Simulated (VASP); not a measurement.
# SnO2 in VASP: a series of runs

SnO2 is run at these levels: PBE; tasks: single point.

Everything below comes from runs of VASP 6.6.1. Logs are shortened: lines on timing, memory, paths and dates and some standing lists are left out, and cuts for length are marked.

**1. The cell of the first run**

The typed cell holds 6 atoms: a = 4.935 Å, b = 4.935 Å, c = 3.098 Å, α = 90.00°, β = 90.00°, γ = 90.00°.

**2. Single point, PBE**

Contents of INCAR:

```
ALGO = Normal
EDIFF = 1E-6
ENCUT = 520
GGA = PE
ISIF = 2
ISMEAR = 0
LASPH = T
LCHARG = T
LELF = T
LREAL = F
LVHAR = T
LWAVE = F
NBANDS = 35
NELM = 80
PREC = Accurate
SIGMA = 0.05
```

Contents of KPOINTS:

```
k-points
0
Gamma
  6 6 8
```

Contents of POSCAR:

```
SnO2
1.0
    4.9352961424      0.0000000000      0.0000000000
    0.0000000000      4.9353101105      0.0000000000
    0.0000000000      0.0000000000      3.0983789182
Sn O
2 4
Direct
    0.5000000000      0.5000000000      0.5000000000
    0.0000000000      0.0000000000      0.0000000000
    0.2772793161      0.2773372085      0.0000000000
    0.7772793161      0.2226627915      0.5000000000
    0.2227206839      0.7773372085      0.5000000000
    0.7227206839      0.7226627915      0.0000000000
```

Potentials or basis: VASP PAW PBE potentials, release 64 (Sn_d, O).

Command:

```sh
> cat potpaw_PBE.64/Sn_d/POTCAR potpaw_PBE.64/O/POTCAR > POTCAR
> mpirun -np 1 vasp_std > vasp.out
```

OUTCAR:

```text
EDIFF = 1E-6
   ENCUT = 520
   GGA = PE
   ISIF = 2
   ISMEAR = 0
   LASPH = T
   LREAL = F
   NELM = 80
   PREC = Accurate

 ion  position               nearest neighbor table
   1  0.500  0.500  0.500-   4 1.94   5 1.94   3 2.19   6 2.19   3 2.19   6 2.19
   2  0.000  0.000  0.000-   3 1.94   6 1.94   5 2.19   4 2.19   4 2.19   5 2.19
   3  0.277  0.277  0.000-   2 1.94   1 2.19   1 2.19
   4  0.777  0.223  0.500-   1 1.94   2 2.19   2 2.19
   5  0.223  0.777  0.500-   1 1.94   2 2.19   2 2.19
   6  0.723  0.723  0.000-   2 1.94   1 2.19   1 2.19

  LATTYP: Found a simple tetragonal cell.
 ALAT       =     4.9352961424
 C/A-ratio  =     0.6278000000

  Lattice vectors:

 A1 = (   4.9352961424,   0.0000000000,   0.0000000000)
 A2 = (   0.0000000000,   4.9353101105,   0.0000000000)
 A3 = (   0.0000000000,   0.0000000000,   3.0983789182)

Analysis of symmetry for initial positions (statically):
=====================================================================
 Subroutine PRICEL returns:
 Original cell was already a primitive cell.

 Routine SETGRP: Setting up the symmetry group for a
 simple tetragonal supercell.

 Subroutine GETGRP returns: Found  8 space group operations
 (whereof  4 operations were pure point group operations)
 out of a pool of 16 trial point group operations.

The static configuration has the point symmetry C_2h.
 The point group associated with its full space group is D_2h.

Analysis of symmetry for dynamics (positions and initial velocities):
=====================================================================
 Subroutine PRICEL returns:
 Original cell was already a primitive cell.

 Routine SETGRP: Setting up the symmetry group for a
 simple tetragonal supercell.

 Subroutine GETGRP returns: Found  8 space group operations
 (whereof  4 operations were pure point group operations)
 out of a pool of 16 trial point group operations.

The dynamic configuration has the point symmetry C_2h.
 The point group associated with its full space group is D_2h.

 Subroutine INISYM returns: Found  8 space group operations
 (whereof  4 operations are pure point group operations),
 and found     1 'primitive' translations

----------------------------------------------------------------------------------------

                                     Primitive cell

  volume of cell :      75.4679

  direct lattice vectors                    reciprocal lattice vectors
     4.935296142  0.000000000  0.000000000     0.202622086  0.000000000  0.000000000
     0.000000000  4.935310110  0.000000000     0.000000000  0.202621513  0.000000000
     0.000000000  0.000000000  3.098378918     0.000000000  0.000000000  0.322749420

  length of vectors
     4.935296142  4.935310110  3.098378918     0.202622086  0.202621513  0.322749420

  position of ions in fractional coordinates (direct lattice)
     0.500000000  0.500000000  0.500000000
     0.000000000  0.000000000  0.000000000
     0.277279316  0.277337209  0.000000000
     0.777279316  0.222662791  0.500000000
     0.222720684  0.777337209  0.500000000
     0.722720684  0.722662791  0.000000000

  ion indices of the primitive-cell ions
   primitive index   ion index
                 1           1
                 2           2
                 3           3
                 4           4
                 5           5
                 6           6

----------------------------------------------------------------------------------------

 KPOINTS: k-points

Automatic generation of k-mesh.
 Grid dimensions read from file:
 generate k-points for:    6    6    8

 Generating k-lattice:

  Cartesian coordinates                     Fractional coordinates (reciprocal lattice)
     0.033770348  0.000000000  0.000000000     0.166666667  0.000000000  0.000000000
     0.000000000  0.033770252  0.000000000     0.000000000  0.166666667  0.000000000
     0.000000000  0.000000000  0.040343678     0.000000000  0.000000000  0.125000000

  Length of vectors
     0.033770348  0.033770252  0.040343678

  Shift w.r.t. Gamma in fractional coordinates (k-lattice)
     0.000000000  0.000000000  0.000000000

 Subroutine IBZKPT returns following result:
 ===========================================

 Found     80 irreducible k-points:

 Following reciprocal coordinates:
            Coordinates               Weight
  0.000000  0.000000  0.000000      1.000000
  0.166667  0.000000  0.000000      2.000000
  0.000000  0.166667  0.000000      2.000000
  0.333333  0.000000  0.000000      2.000000
  0.000000  0.333333  0.000000      2.000000
  0.500000  0.000000  0.000000      1.000000
[... 16 lines left out ...]
  0.000000  0.500000  0.125000      2.000000
  0.166667  0.166667  0.125000      8.000000
 [... further k-points ...]
   k-points           NKPTS =     80   k-points in BZ     NKDIM =     80   number of bands    NBANDS=     35
   number of dos      NEDOS =    301   number of ions     NIONS =      6
   total plane-waves  NPLWV =  38400
   dimension x,y,z NGX =    40 NGY =   40 NGZ =   24
   dimension x,y,z NGXF=    80 NGYF=   80 NGZF=   48
   ions per type =               2   4
   NGX,Y,Z   is equivalent  to a cutoff of  13.47, 13.47, 12.88 a.u.
   NGXF,Y,Z  is equivalent  to a cutoff of  26.95, 26.95, 25.75 a.u.
 SYSTEM =  unknown system
   PREC   = accura    normal or accurate (medium, high low for compatibility)
   ISTART =      0    job   : 0-new  1-cont  2-samecut
   ICHARG =      2    charge: 1-file 2-atom 10-const
   ISPIN  =      1    spin polarized calculation?
   LNONCOLLINEAR =      F non collinear calculations
   LSORBIT =      F    spin-orbit coupling
   LASPH  =      T    aspherical Exc in radial PAW
   ENCUT  =  520.0 eV  38.22 Ry    6.18 a.u.   9.18  9.18  5.76*2*pi/ulx,y,z
   NELM   =     80;   NELMIN=  2; NELMDL= -5     # of ELM steps
   EDIFF  = 0.1E-05   stopping-criterion for ELM
   LREAL  =      F    real-space projection
   EDIFFG = 0.1E-04   stopping-criterion for IOM
   NSW    =      0    number of steps for IOM
   IBRION =     -1    ionic relax: 0-MD 1-quasi-New 2-CG
   NFREE  =      0    steps in history (QN), initial steepest desc. (CG)
   ISIF   =      2    stress and relaxation
   ISYM   =      2    0-nonsym 1-usesym 2-fastsym
   POTIM  = 0.5000    time-step for ionic-motion
   TEBEG  =    0.0;   TEEND  =   0.0 temperature during run
   PSTRESS=    0.0 pullay stress
   NELECT =      52.0000    total number of electrons
   NUPDOWN=      -1.0000    fix difference up-down
   EMIN   =  10.00;   EMAX   =-10.00  energy-range for DOS
   EFERMI =   0.00;   METHOD = LEGACY
   ISMEAR =     0;   SIGMA  =   0.05  broadening in eV -4-tet -1-fermi 0-gaus
   EFERMI_NEDOS =   21; number of points for ismear=-14 and -15
   IALGO  =     38    algorithm
   IMIX   =      4    mixing-type and parameters
     AMIX     =   0.40;   BMIX     =  1.00
     AMIX_MAG =   1.60;   BMIX_MAG =  1.00
  volume/ion in A,a.u.               =      12.58        84.88
  Fermi-wavevector in a.u.,A,eV,Ry     =   1.445956  2.732461 28.446926  2.090790
  Thomas-Fermi vector in A             =   2.564080
   LORBIT       =      0    0 simple, 1 ext, 2 COOP (PROOUT), +10 PAW based schemes
   GGA     = PE    functional components
   LHFCALC =     F    Hartree Fock is set to
   AEXX    =    0.0000 exact exchange contribution
   IVDW    =     0    specifies the selected vdW correction
   LEPSILON=     F    determine dielectric tensor
   LRPA    =     F    only Hartree local field effects (RPA)
 non-spin polarized calculation
 Gauss-broadening in eV      SIGMA  =   0.05
  energy-cutoff  :      520.00
  volume of cell :       75.47
 maximum number of plane-waves:      2050
 NGX is ok and might be reduce to    40

 number of electron      51.9999992 magnetization

 Free energy of the ion-electron system (eV)
  ---------------------------------------------------
  ext. energy  EPLUGINS =         0.00000000
  ---------------------------------------------------
  free energy    TOTEN  =       -35.81524634 eV

  energy without entropy =      -35.81516234  energy(sigma->0) =      -35.81520434

 E-fermi :   5.6155     XC(G=0): -10.9876

 val. band max:        5.5482553103   @ k =   0.0000   0.0000   0.1250
 cond. band min:       5.6653345829   @ k =   0.0000   0.0000   0.0000
 fundamental gap:      0.1170792725
 Fermi energy:         5.6155076502

 k-point     1 :       0.0000    0.0000    0.0000
  band No.  band energies     occupation
      1     -15.9067      2.00000
      2     -15.3225      2.00000
      3     -14.9907      2.00000
      4     -14.9137      2.00000
      5     -14.8376      2.00000
      6     -14.8376      2.00000
[... 27 lines left out ...]
     34      17.8927      0.00000
     35      17.8931      0.00000

 k-point     2 :       0.1667    0.0000    0.0000
  band No.  band energies     occupation
      1     -15.8725      2.00000
      2     -15.3637      2.00000
      3     -14.9880      2.00000
      4     -14.9245      2.00000
      5     -14.8355      2.00000
      6     -14.8354      2.00000
[... 27 lines left out ...]
     34      17.7061      0.00000
     35      17.8367      0.00000

 k-point     3 :       0.0000    0.1667    0.0000
  band No.  band energies     occupation
      1     -15.8725      2.00000
      2     -15.3637      2.00000
      3     -14.9880      2.00000
      4     -14.9245      2.00000
      5     -14.8355      2.00000
      6     -14.8354      2.00000
[... 27 lines left out ...]
     34      17.7068      0.00000
     35      17.8360      0.00000
[... 723 lines left out ...]
 k-point    23 :       0.0000    0.5000    0.1250
  band No.  band energies     occupation
      1     -15.6267      2.00000
      2     -15.6267      2.00000
      3     -14.9530      2.00000
      4     -14.9530      2.00000
      5     -14.8615      2.00000
      6     -14.8615      2.00000
[... 27 lines left out ...]
     34      16.0065      0.00000
     35      18.1481      0.00000

 k-point    24 :       0.1667    0.1667    0.1250
  band No.  band energies     occupation
      1     -15.8091      2.00000
      2     -15.4054      2.00000
      3     -14.9567      2.00000
      4     -14.9324      2.00000
      5     -14.9210      2.00000
      6     -14.8543      2.00000
[... 27 lines left out ...]
     34      17.4240      0.00000
     35      17.4757      0.00000

 [... further k-points ...]

------------------------ aborting loop because EDIFF is reached ----------------------------------------

  FORCE on cell =-STRESS in cart. coord.  units (eV):
  Direction    XX          YY          ZZ          XY          YZ          ZX
  --------------------------------------------------------------------------------------
  -------------------------------------------------------------------------------------
  Total        0.2737851      0.2799926      4.1456310      0.0000000      0.0000000      0.0000000
  in kB        5.8124362      5.9442214     88.0114207      0.0000000      0.0000000      0.0000000
  external PRESSURE =      33.2560261 kB  Pullay stress =       0.0000000 kB

 VOLUME and BASIS-vectors are now :
 -----------------------------------------------------------------------------
  energy-cutoff  :      520.00
  volume of cell :       75.47
      direct lattice vectors                 reciprocal lattice vectors
     4.935296142  0.000000000  0.000000000     0.202622086  0.000000000  0.000000000
     0.000000000  4.935310110  0.000000000     0.000000000  0.202621513  0.000000000
     0.000000000  0.000000000  3.098378918     0.000000000  0.000000000  0.322749420

 POSITION                                       TOTAL-FORCE (eV/Angst)
 -----------------------------------------------------------------------------------
      2.46765      2.46766      1.54919        -0.000000      0.000000      0.000000
      0.00000      0.00000      0.00000        -0.000000      0.000000      0.000000
      1.36846      1.36875      0.00000         2.326822      2.326810     -0.000000
      3.83610      1.09891      1.54919         2.326822     -2.326810     -0.000000
      1.09919      3.83640      1.54919        -2.326822      2.326810      0.000000
      3.56684      3.56656      0.00000        -2.326822     -2.326810      0.000000
 -----------------------------------------------------------------------------------
    total drift:                                0.000000     -0.000000     -0.000000

  FREE ENERGIE OF THE ION-ELECTRON SYSTEM (eV)
  ---------------------------------------------------
  free  energy   TOTEN  =       -35.8152463370 eV

  energy  without entropy=      -35.8151623446  energy(sigma->0) =      -35.81520434
```

Wall time 3 min (1 thread of Oxide Virtual Turin-like, shared host); peak memory 0.26 GiB.

Results:

* Free energy: -35.8152 eV
* Pressure: 3.3 GPa
* Largest force: 3.291 eV/Å
* Band gap on the k mesh: 0.12 eV (least direct gap 0.22 eV)

Forces in eV/Å, atoms in the order of the input:
```
Sn   0.000  0.000  0.000
Sn   0.000  0.000  0.000
O    2.327  2.327  0.000
O    2.327 -2.327  0.000
O   -2.327  2.327  0.000
O   -2.327 -2.327  0.000
```

Stress tensor (GPa, compression positive):
```
0.58 0.00 0.00
0.00 0.59 0.00
0.00 0.00 8.80
```

Levels at points of the mesh, in eV from the valence-band top:
| k point | band 23 | band 24 | band 25 | band 26 | band 27 | band 28 | band 29 | band 30 |
| --- | --- | --- | --- | --- | --- | --- | --- | --- |
| (0.00, 0.00, 0.00) | -1.07 | -0.80 | -0.80 | -0.10 | 0.12 | 6.19 | 6.19 | 6.99 |
| (0.50, 0.00, 0.00) | -1.00 | -1.00 | -0.48 | -0.48 | 3.60 | 3.60 | 7.76 | 7.76 |
| (0.00, 0.50, 0.00) | -1.00 | -1.00 | -0.48 | -0.48 | 3.60 | 3.60 | 7.76 | 7.76 |
| (0.50, 0.50, 0.00) | -1.14 | -1.14 | -0.96 | -0.96 | 4.65 | 4.65 | 7.66 | 7.66 |
| (0.00, 0.00, 0.50) | -1.51 | -1.51 | -1.13 | -1.13 | 5.05 | 5.05 | 7.50 | 7.50 |
| (0.50, 0.00, 0.50) | -1.01 | -1.01 | -0.76 | -0.76 | 5.39 | 5.39 | 5.86 | 5.86 |
| (0.00, 0.50, 0.50) | -1.01 | -1.01 | -0.76 | -0.76 | 5.39 | 5.39 | 5.86 | 5.86 |
| (0.50, 0.50, 0.50) | -0.79 | -0.79 | -0.66 | -0.66 | 2.61 | 2.61 | 8.93 | 8.93 |

Caveat: the stress differs along the axes, from 1 to 9 GPa; semilocal functionals underestimate gaps, and a narrow one can read as zero; spin-orbit coupling is left out, which moves the levels of the heavy elements; forces of over 1 eV/Å act on the atoms, so gaps and moduli don't describe the material at rest.

**3. Single point, PBE**

Contents of INCAR:

```
SYSTEM = SnO2
  ALGO = Normal
  EDIFF = 1E-7
  ENCUT = 520
  GGA = PE
  ISIF = 2
  ISMEAR = 0
  LASPH = .True.
  LCHARG = .False.
  LREAL = .False.
  LWAVE = .False.
  NBANDS = 35
  NELM = 60
  PREC = Accurate
  SIGMA = 0.05
```

Contents of KPOINTS:

```
k-points
0
Gamma
  6 6 8
  0 0 0
```

Contents of POSCAR:

```
SnO2
1.0
    4.7289933970      0.0000000000      0.0000000000
    0.0000000000      4.7290067813      0.0000000000
    0.0000000000      0.0000000000      3.3746096881
Sn O
2 4
Direct
    0.5000000000      0.5000000000      0.5000000000
    0.0000000000      0.0000000000      0.0000000000
    0.2919258790      0.2919837714      0.0000000000
    0.7919258790      0.2080162286      0.5000000000
    0.2080741210      0.7919837714      0.5000000000
    0.7080741210      0.7080162286      0.0000000000
```

Potentials or basis: VASP PAW PBE potentials, release 64 (Sn_d, O).

Command:

```sh
> cat potpaw_PBE.64/Sn_d/POTCAR potpaw_PBE.64/O/POTCAR > POTCAR
> mpirun -np 1 vasp_std > vasp.out
```

Wall time 2.9 min (1 thread of Oxide Virtual Turin-like, shared host); peak memory 0.26 GiB.

It converged, with:

```yaml
Free_energy: -36.7579 eV
Pressure: 1.0 GPa
Largest_force: 2.135 eV/Å
Band_gap_on_the_k_mesh: 0.40 eV
```

Forces on the atoms (eV/Å):
```
Sn   0.000  0.000  0.000
Sn   0.000  0.000  0.000
O    1.510  1.510  0.000
O    1.510 -1.510  0.000
O   -1.510  1.510  0.000
O   -1.510 -1.510  0.000
```

Stress tensor (GPa, compression positive):
```
 5.96  0.00  0.00
 0.00  5.97  0.00
 0.00  0.00 -8.93
```

Levels at points of the mesh, in eV from the valence-band top:
```tsv
k point	band 22	band 23	band 24	band 25	band 26	band 27	band 28	band 29	band 30	band 31
(0.00, 0.00, 0.00)	-1.37	-1.37	-0.70	-0.70	0.00	0.40	5.57	5.57	5.82	8.67
(0.50, 0.00, 0.00)	-2.12	-1.27	-1.27	-0.51	-0.51	3.96	3.96	6.68	6.68	10.85
(0.00, 0.50, 0.00)	-2.12	-1.27	-1.27	-0.51	-0.51	3.96	3.96	6.68	6.68	10.85
(0.50, 0.50, 0.00)	-2.30	-1.47	-1.47	-0.75	-0.75	4.55	4.55	7.07	7.07	10.97
(0.00, 0.00, 0.50)	-2.97	-1.60	-1.60	-1.12	-1.12	5.31	5.31	9.18	9.18	9.49
(0.50, 0.00, 0.50)	-1.77	-0.97	-0.97	-0.63	-0.63	5.68	5.68	7.67	7.67	9.74
(0.00, 0.50, 0.50)	-1.77	-0.97	-0.97	-0.63	-0.63	5.68	5.68	7.67	7.67	9.74
(0.50, 0.50, 0.50)	-1.70	-0.69	-0.69	-0.68	-0.68	3.70	3.70	9.10	9.10	9.93
```

Caveat: the stress differs along the axes, from -9 to 6 GPa; semilocal functionals underestimate gaps, and a narrow one can read as zero; spin-orbit coupling is left out, which moves the levels of the heavy elements; forces of over 1 eV/Å act on the atoms, so gaps and moduli don't describe the material at rest.

**4. Single point, PBE**

Contents of INCAR:

```
SYSTEM = SnO2
ALGO     = Normal         ! electronic algorithm
EDIFF    = 1E-6           ! SCF threshold, eV
ENCUT    = 520            ! plane-wave cutoff, eV
GGA      = PE             ! functional
ISIF     = 2              ! what is computed and relaxed
ISMEAR   = 0              ! smearing method
LASPH    = .True.         ! aspherical terms in the spheres
LCHARG   = .True.         ! write CHGCAR
LELF     = .True.         ! ELF
LREAL    = .False.        ! projectors in reciprocal space
LVHAR    = .True.       
LWAVE    = .False.        ! write WAVECAR
NBANDS   = 35             ! bands
NELM     = 60             ! most SCF steps
PREC     = Accurate       ! precision mode
SIGMA    = 0.05           ! smearing width, eV
```

KPOINTS is that of step 3.

POSCAR, as its differences from that of step 3:

```diff
@@ -2,5 +2,5 @@
 1.0
-    4.7289933970      0.0000000000      0.0000000000
-    0.0000000000      4.7290067813      0.0000000000
-    0.0000000000      0.0000000000      3.3746096881
+    4.8277933061      0.0000000000      0.0000000000
+    0.0000000000      4.8278069700      0.0000000000
+    0.0000000000      0.0000000000      3.2379014612
 Sn O
```

Command:

```sh
> cat potpaw_PBE.64/Sn_d/POTCAR potpaw_PBE.64/O/POTCAR > POTCAR
> mpirun -np 1 vasp_std > vasp.out
```

Run time: 84 s. Hardware: 1 thread of Oxide Virtual Turin-like, shared host; peak memory 0.25 GiB.

Results (log left out):

```yaml
Free_energy: -36.9313 eV
Pressure: 0.1 GPa
Largest_force: 1.883 eV/Å
Band_gap_on_the_k_mesh: 0.33 eV
```

Forces in eV/Å, atoms in the order of the input:
```
Sn   0.000  0.000  0.000
Sn   0.000  0.000  0.000
O    1.331  1.331  0.000
O    1.331 -1.331  0.000
O   -1.331  1.331  0.000
O   -1.331 -1.331  0.000
```

Stress tensor (GPa, compression positive):
```
 1.02  0.00  0.00
 0.00  1.02  0.00
 0.00  0.00 -1.61
```

Levels at points of the mesh, in eV from the valence-band top:
| k point | band 24 | band 25 | band 26 | band 27 | band 28 | band 29 |
| --- | --- | --- | --- | --- | --- | --- |
| (0.00, 0.00, 0.00) | -0.79 | -0.79 | 0.00 | 0.33 | 5.88 | 5.88 |
| (0.50, 0.00, 0.00) | -1.23 | -0.56 | -0.56 | 3.82 | 3.82 | 7.00 |
| (0.00, 0.50, 0.00) | -1.23 | -0.56 | -0.56 | 3.82 | 3.82 | 7.00 |
| (0.50, 0.50, 0.00) | -1.39 | -0.90 | -0.90 | 4.52 | 4.52 | 7.25 |
| (0.00, 0.00, 0.50) | -1.60 | -1.18 | -1.18 | 5.26 | 5.26 | 8.80 |
| (0.50, 0.00, 0.50) | -1.04 | -0.78 | -0.78 | 5.55 | 5.55 | 7.20 |
| (0.00, 0.50, 0.50) | -1.05 | -0.78 | -0.78 | 5.55 | 5.55 | 7.20 |
| (0.50, 0.50, 0.50) | -0.80 | -0.79 | -0.79 | 3.52 | 3.52 | 9.05 |

Caveat: semilocal functionals underestimate gaps, and a narrow one can read as zero; spin-orbit coupling is left out, which moves the levels of the heavy elements; forces of over 1 eV/Å act on the atoms, so gaps and moduli don't describe the material at rest.

(Continued in part 2 of 2.)
